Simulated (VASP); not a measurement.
# CoMo2S4 (P1) in VASP: single point with PBE+U

Aim: the single point of CoMo2S4 with PBE+U.

Everything below comes from runs of VASP 6.6.1. Logs are shortened: lines on timing, memory, paths and dates and some standing lists are left out, and cuts for length are marked.

**1. The cell of the first run**

The typed cell holds 7 atoms: a = 3.214 Å, b = 6.548 Å, c = 5.893 Å, α = 114.85°, β = 88.66°, γ = 105.74°.

**2. Single point, PBE+U**

File POSCAR:

```
CoMo2S4
1.0
   -0.0078320000      3.2137840000     -0.0475820000
    3.6653720000     -1.6906760000      5.1557960000
    2.8565520000      0.0681410000     -5.1544550000
S Co Mo
4 1 2
Direct
    0.9854300000      0.9803200000      0.9830160000
    0.3393540000      0.7232350000      0.0209550000
    0.0992720000      0.2107570000      0.4421120000
    0.9034350000      0.7794060000      0.5484640000
    0.6291670000      0.2720390000      0.9787910000
    0.2353390000      0.5076900000      0.3061650000
    0.7648690000      0.4729390000      0.6777770000
```

File INCAR.step1:

```
ALGO     = Normal         # electronic algorithm
EDIFF    = 1E-6           # SCF threshold, eV
ENCUT    = 520            # plane-wave cutoff, eV
GGA      = PE             # functional
ISIF     = 2              # what is computed and relaxed
ISMEAR   = -1             # smearing method
LASPH    = True           # aspherical terms in the spheres
LCHARG   = True           # write CHGCAR
LDAU     = True           # DFT+U
LDAUJ    = 0 0 0        
LDAUL    = -1 2 2         # shell
LDAUPRINT= 1            
LDAUTYPE = 2            
LDAUU    = 0 2.34 0.72    # U, eV
LMAXMIX  = 4              # l up to which the mixer works
LREAL    = False          # projectors in reciprocal space
LWAVE    = False          # write WAVECAR
NBANDS   = 40             # bands
NELM     = 150            # most SCF steps
PREC     = Accurate       # precision mode
SIGMA    = 0.1            # smearing width, eV
```

File KPOINTS.step1:

```
Automatic mesh
0
Gamma
  6 3 4
  0.5 0 0.5
```

File INCAR.step2:

```
ALGO     = Normal         # electronic algorithm
EDIFF    = 1E-6           # SCF threshold, eV
ENCUT    = 520            # plane-wave cutoff, eV
GGA      = PE             # functional
ICHARG   = 11             # starting density
ISIF     = 2              # what is computed and relaxed
ISMEAR   = -5             # smearing method
LASPH    = True           # aspherical terms in the spheres
LCHARG   = False          # write CHGCAR
LDAU     = True           # DFT+U
LDAUJ    = 0 0 0        
LDAUL    = -1 2 2         # shell
LDAUPRINT= 1            
LDAUTYPE = 2            
LDAUU    = 0 2.34 0.72    # U, eV
LMAXMIX  = 4              # l up to which the mixer works
LORBIT   = 11             # projections on sites
LREAL    = False          # projectors in reciprocal space
LWAVE    = False          # write WAVECAR
NEDOS    = 2001           # points of the DOS
NELM     = 150            # most SCF steps
PREC     = Accurate       # precision mode
SIGMA    = 0.1            # smearing width, eV
```

File KPOINTS.step2:

```
k-points
0
Gamma
  9 5 6
```

Potentials or basis: VASP PAW PBE potentials, release 64 (S, Co, Mo_sv).

Launch:

```bash
$ cat potpaw_PBE.64/S/POTCAR potpaw_PBE.64/Co/POTCAR potpaw_PBE.64/Mo_sv/POTCAR > POTCAR
$ cp INCAR.step1 INCAR
$ cp KPOINTS.step1 KPOINTS
$ mpirun -np 1 vasp_std > vasp.out
$ cp INCAR.step2 INCAR
$ cp KPOINTS.step2 KPOINTS
$ mpirun -np 1 vasp_std > vasp.out
```

OUTCAR:

```text
EDIFF = 1E-6
   ENCUT = 520
   GGA = PE
   ICHARG = 11
   ISIF = 2
   ISMEAR = -5
   LASPH = True
   LORBIT = 11
   LREAL = False
   NELM = 150
   PREC = Accurate

 ion  position               nearest neighbor table
   1  0.985  0.980  0.983-   4 2.32   2 2.35   2 2.37   5 2.41   3 2.46   5 2.49   7 2.92   6 3.04

   2  0.339  0.723  0.021-   1 2.35   1 2.37   7 2.44   6 2.58   7 2.64
   3  0.099  0.211  0.442-   7 2.23   6 2.33   7 2.37   1 2.46
   4  0.903  0.779  0.548-   6 2.27   1 2.32   7 2.36   6 2.40
   5  0.629  0.272  0.979-   1 2.41   6 2.44   6 2.48   1 2.49   7 2.59
   6  0.235  0.508  0.306-   4 2.27   3 2.33   4 2.40   5 2.44   5 2.48   2 2.58   7 2.69   7 2.92
                             1 3.04
   7  0.765  0.473  0.678-   3 2.23   4 2.36   3 2.37   2 2.44   5 2.59   2 2.64   6 2.69   1 2.92
                             6 2.92

  LATTYP: Found a triclinic cell.
 ALAT       =     3.2141457630
 B/A-ratio  =     2.5010494046
 C/A-ratio  =     2.5166227964
 COS(alpha) =     0.0023909509
 COS(beta)  =     0.5921807414
 COS(gamma) =     0.6207304497

  Lattice vectors:

 A1 = (   0.0078320000,  -3.2137840000,   0.0475820000)
 A2 = (   3.6732040000,  -4.9044600000,   5.2033780000)
 A3 = (  -6.5062600000,  -4.8050330000,   0.0938230000)

Analysis of symmetry for initial positions (statically):
=====================================================================
 Subroutine PRICEL returns:
 Original cell was already a primitive cell.

 Routine SETGRP: Setting up the symmetry group for a
 triclinic supercell.

 Subroutine GETGRP returns: Found  1 space group operations
 (whereof  1 operations were pure point group operations)
 out of a pool of  2 trial point group operations.

The static configuration has the point symmetry C_1 .

Analysis of symmetry for dynamics (positions and initial velocities):
=====================================================================
 Subroutine PRICEL returns:
 Original cell was already a primitive cell.

 Routine SETGRP: Setting up the symmetry group for a
 triclinic supercell.

 Subroutine GETGRP returns: Found  1 space group operations
 (whereof  1 operations were pure point group operations)
 out of a pool of  2 trial point group operations.

The dynamic configuration has the point symmetry C_1 .

 Subroutine INISYM returns: Found  1 space group operations
 (whereof  1 operations are pure point group operations),
 and found     1 'primitive' translations

----------------------------------------------------------------------------------------

                                     Primitive cell

  volume of cell :     107.7428

  direct lattice vectors                    reciprocal lattice vectors
    -0.007832000  3.213784000 -0.047582000     0.077621828  0.312046817  0.047142515
     3.665372000 -1.690676000  5.155796000     0.153718526  0.001636213  0.085211037
     2.856552000  0.068141000 -5.154455000     0.153041972 -0.001243940 -0.109208910

  length of vectors
     3.214145763  6.547943924  5.893465778     0.324993510  0.175763999  0.188015900

  position of ions in fractional coordinates (direct lattice)
     0.985430000  0.980320000  0.983016000
     0.339354000  0.723235000  0.020955000
     0.099272000  0.210757000  0.442112000
     0.903435000  0.779406000  0.548464000
     0.629167000  0.272039000  0.978791000
     0.235339000  0.507690000  0.306165000
     0.764869000  0.472939000  0.677777000

  ion indices of the primitive-cell ions
   primitive index   ion index
                 1           1
                 2           2
                 3           3
                 4           4
[... 69 lines left out ...]
   ISTART =      0    job   : 0-new  1-cont  2-samecut
   ICHARG =     11    charge: 1-file 2-atom 10-const
   ISPIN  =      1    spin polarized calculation?
   LNONCOLLINEAR =      F non collinear calculations
   LSORBIT =      F    spin-orbit coupling
   LASPH  =      T    aspherical Exc in radial PAW
   ENCUT  =  520.0 eV  38.22 Ry    6.18 a.u.   5.98 12.17 10.96*2*pi/ulx,y,z
   NELM   =    150;   NELMIN=  2; NELMDL=  0     # of ELM steps
   EDIFF  = 0.1E-05   stopping-criterion for ELM
   LREAL  =      F    real-space projection
   EDIFFG = 0.1E-04   stopping-criterion for IOM
   NSW    =      0    number of steps for IOM
   IBRION =     -1    ionic relax: 0-MD 1-quasi-New 2-CG
   NFREE  =      0    steps in history (QN), initial steepest desc. (CG)
   ISIF   =      2    stress and relaxation
   ISYM   =      2    0-nonsym 1-usesym 2-fastsym
   POTIM  = 0.5000    time-step for ionic-motion
   TEBEG  =    0.0;   TEEND  =   0.0 temperature during run
   PSTRESS=    0.0 pullay stress
   NELECT =      61.0000    total number of electrons
   NUPDOWN=      -1.0000    fix difference up-down
   EMIN   =  10.00;   EMAX   =-10.00  energy-range for DOS
   EFERMI =   0.00;   METHOD = LEGACY
   ISMEAR =    -5;   SIGMA  =   0.10  broadening in eV -4-tet -1-fermi 0-gaus
   EFERMI_NEDOS =   21; number of points for ismear=-14 and -15
   IALGO  =     38    algorithm
   IMIX   =      4    mixing-type and parameters
     AMIX     =   0.40;   BMIX     =  1.00
     AMIX_MAG =   1.60;   BMIX_MAG =  1.00
  volume/ion in A,a.u.               =      15.39       103.87
  Fermi-wavevector in a.u.,A,eV,Ry     =   1.354322  2.559298 24.955656  1.834189
  Thomas-Fermi vector in A             =   2.481504
   LORBIT       =     11    0 simple, 1 ext, 2 COOP (PROOUT), +10 PAW based schemes
 LDA+U is selected, type is set to LDAUTYPE =  2
   angular momentum for each species LDAUL =    -1    2    2
   U (eV)           for each species LDAUU =   0.0  2.3  0.7
   J (eV)           for each species LDAUJ =   0.0  0.0  0.0
   GGA     = PE    functional components
   LHFCALC =     F    Hartree Fock is set to
   AEXX    =    0.0000 exact exchange contribution
   IVDW    =     0    specifies the selected vdW correction
   LEPSILON=     F    determine dielectric tensor
   LRPA    =     F    only Hartree local field effects (RPA)
 non-spin polarized calculation
 Fermi weights with tetrahedron method with Bloechl corrections
  energy-cutoff  :      520.00
  volume of cell :      107.74
 maximum number of plane-waves:      2928

atom =   5  type =  2  l = 2

 onsite density matrix

spin component  1
[... 83 lines left out ...]
  o =  0.3639  v =  0.3756  0.0042 -0.4820  0.0326 -0.7909  0.0000  0.0000  0.0000  0.0000  0.0000      0.0000  0.0000  0.0000  0.0000  0.0000  0.0000  0.0000  0.0000  0.0000  0.0000
  o =  0.3639  v =  0.0000  0.0000  0.0000  0.0000  0.0000  0.3756  0.0042 -0.4820  0.0326 -0.7909      0.0000  0.0000  0.0000  0.0000  0.0000  0.0000  0.0000  0.0000  0.0000  0.0000
  o =  0.3840  v =  0.0000  0.0000  0.0000  0.0000  0.0000  0.8647 -0.3444  0.2752 -0.0118  0.2406      0.0000  0.0000  0.0000  0.0000  0.0000  0.0000  0.0000  0.0000  0.0000  0.0000
  o =  0.3840  v =  0.8647 -0.3444  0.2752 -0.0118  0.2406  0.0000  0.0000  0.0000  0.0000  0.0000      0.0000  0.0000  0.0000  0.0000  0.0000  0.0000  0.0000  0.0000  0.0000  0.0000
  o =  0.4060  v =  0.0798 -0.0310 -0.6982 -0.5580  0.4402  0.0000  0.0000  0.0000  0.0000  0.0000      0.0000  0.0000  0.0000  0.0000  0.0000  0.0000  0.0000  0.0000  0.0000  0.0000
  o =  0.4060  v =  0.0000  0.0000  0.0000  0.0000  0.0000  0.0798 -0.0310 -0.6982 -0.5580  0.4402      0.0000  0.0000  0.0000  0.0000  0.0000  0.0000  0.0000  0.0000  0.0000  0.0000
  o =  0.4465  v = -0.2344 -0.5470  0.3149 -0.6600 -0.3332  0.0000  0.0000  0.0000  0.0000  0.0000      0.0000  0.0000  0.0000  0.0000  0.0000  0.0000  0.0000  0.0000  0.0000  0.0000
  o =  0.4465  v =  0.0000  0.0000  0.0000  0.0000  0.0000 -0.2344 -0.5470  0.3149 -0.6600 -0.3332      0.0000  0.0000  0.0000  0.0000  0.0000  0.0000  0.0000  0.0000  0.0000  0.0000
  o =  0.4808  v =  0.0000  0.0000  0.0000  0.0000  0.0000  0.2236  0.7623  0.3245 -0.5018 -0.1082      0.0000  0.0000  0.0000  0.0000  0.0000  0.0000  0.0000  0.0000  0.0000  0.0000
  o =  0.4808  v =  0.2236  0.7623  0.3245 -0.5018 -0.1082  0.0000  0.0000  0.0000  0.0000  0.0000      0.0000  0.0000  0.0000  0.0000  0.0000  0.0000  0.0000  0.0000  0.0000  0.0000

 number of electron      61.0000001 magnetization

 Free energy of the ion-electron system (eV)
  ---------------------------------------------------
  ext. energy  EPLUGINS =         0.00000000
  ---------------------------------------------------
  free energy    TOTEN  =       -40.48625015 eV

  energy without entropy =      -40.48625015  energy(sigma->0) =      -40.48625015

 E-fermi :   9.4182     XC(G=0): -11.6422

 val. band max:        9.4631576858   @ k =   0.2222   0.2000   0.3333
 cond. band min:       9.3685641880   @ k =  -0.1111  -0.2000   0.1667
 fundamental gap:     -0.0945934978
 Fermi energy:         9.4181761996

 k-point     1 :       0.0000    0.0000    0.0000
  band No.  band energies     occupation
      1     -51.9088      2.00000
      2     -51.8033      2.00000
      3     -26.3312      2.00000
      4     -26.1425      2.00000
      5     -26.0651      2.00000
      6     -25.9770      2.00000
[... 925 lines left out ...]
     35      10.9611      0.00000
     36      11.3762      0.00000

 [... further k-points ...]

------------------------ aborting loop because EDIFF is reached ----------------------------------------

  FORCE on cell =-STRESS in cart. coord.  units (eV):
  Direction    XX          YY          ZZ          XY          YZ          ZX
  --------------------------------------------------------------------------------------
  -------------------------------------------------------------------------------------
  Total       12.9256511      5.4770012      6.1341440     -3.2286813      1.3297431     -0.4075768
  in kB      192.2094777     81.4451458     91.2171152    -48.0117520     19.7737996     -6.0608260
  external PRESSURE =     121.6239129 kB  Pullay stress =       0.0000000 kB

 VOLUME and BASIS-vectors are now :
 -----------------------------------------------------------------------------
  energy-cutoff  :      520.00
  volume of cell :      107.74
      direct lattice vectors                 reciprocal lattice vectors
    -0.007832000  3.213784000 -0.047582000     0.077621828  0.312046817  0.047142515
     3.665372000 -1.690676000  5.155796000     0.153718526  0.001636213  0.085211037
     2.856552000  0.068141000 -5.154455000     0.153041972 -0.001243940 -0.109208910

 POSITION                                       TOTAL-FORCE (eV/Angst)
 -----------------------------------------------------------------------------------
      6.39356      1.57654     -0.05947         3.019466     -0.027537      3.119716
      2.70813     -0.13072      3.60469        -1.544922      0.296421     -2.546042
      2.03464     -0.00716     -1.19695        -0.983207      0.930381     -1.320885
      4.41645      1.62309      1.14844         0.171073     -0.819584      1.220325
      3.78816      1.62877     -3.67249        -1.362090      0.332460     -0.443673
      2.73361     -0.08115      1.02823        -0.554603      1.297036      0.521792
      3.66361      1.70472     -1.09159         1.254283     -2.009177     -0.551234
 -----------------------------------------------------------------------------------
    total drift:                               -0.014082     -0.003275      0.009368

  FREE ENERGIE OF THE ION-ELECTRON SYSTEM (eV)
  ---------------------------------------------------
  free  energy   TOTEN  =       -40.4862501455 eV

  energy  without entropy=      -40.4862501455  energy(sigma->0) =      -40.48625015

 total charge

# of ion       s       p       d       tot
------------------------------------------
    1        1.436   2.099   0.000   3.535
    2        1.376   2.284   0.000   3.661
    3        1.366   2.372   0.000   3.738
    4        1.369   2.344   0.000   3.713
    5        0.459   0.287   7.537   8.283
    6        2.314   6.207   4.058  12.579
    7        2.305   6.207   4.107  12.619
--------------------------------------------------
tot         10.627  21.800  15.701  48.128
```

Wall time 8.7 min (1 thread of Intel Xeon Platinum 8259CL at 2.50GHz (Skylake/Cascade Lake), shared host); peak memory 0.57 GiB.

What came out:

- Valence electrons inside the program's atomic spheres: S 3.54, 3.66, 3.74, 3.71; Co 8.28; Mo 12.58, 12.62

Eigenvalues of the final occupation matrices:
```csv
site,spin,trace,eigenvalues
site 5 d,1,3.78,0.69 0.72 0.78 0.79 0.80
site 5 d,2,3.78,0.69 0.72 0.78 0.79 0.80
site 6 d,1,2.06,0.34 0.38 0.43 0.44 0.47
site 6 d,2,2.06,0.34 0.38 0.43 0.44 0.47
site 7 d,1,2.08,0.36 0.38 0.41 0.45 0.48
site 7 d,2,2.08,0.36 0.38 0.41 0.45 0.48
```

Caveat: an odd number of electrons without spin polarisation forces a metal; a magnetic or distorted state may lie lower; the run has no spin polarisation; U without spin polarisation on a metal has little footing.
